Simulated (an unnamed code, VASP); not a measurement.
One calculation of Sc, two programs

```
Sc
1.0
     3.26559    0.05689    0.01299
     1.58249    2.85709    0.01829
     1.60708    0.96096    2.67739
Sc
1
Direct
  0.00000 0.00000 0.00000
```

Alike in both runs: functional PBE; k mesh 14 × 14 × 14; occupations gaussian, width 0.1 eV; no spin polarisation.

The unnamed code relaxed the structure, and its values are those at the end. VASP's run is a single point on that final structure, the one shown.

|  | VASP | unnamed code |
| --- | --- | --- |
| version | VASP 6.6.1 | unnamed code |
| potentials or method | VASP PAW PBE potentials, release 64 (Sc_sv) | scalar-relativistic, plane waves, PAW |
| plane-wave cutoff (eV) | 520 | 420 |
| valence electrons in the cell | 11 | 11 |

```tsv
	VASP	unnamed code	unnamed code less VASP
gap on the k mesh at the Fermi level (eV)	none	none	-
pressure (GPa)	0.0	0.0	-0.02
```

A gap of «none» marks a metal or a gap that the smearing closes.

Cost of the runs:

- unnamed code: 56 s of wall time on 2 threads of an Arm Neoverse V1, started by `dft run input.yaml --threads 2 --pin off --max-ram 5120MiB --backend cpu --events-out ev --progress --plain --runs-dir out`.

Each time is that of a single run on a host shared with other jobs, which can slow it. The unnamed code's time covers its whole relaxation, of 5 steps. The unnamed code was a development build. These times show the scale of the cost.
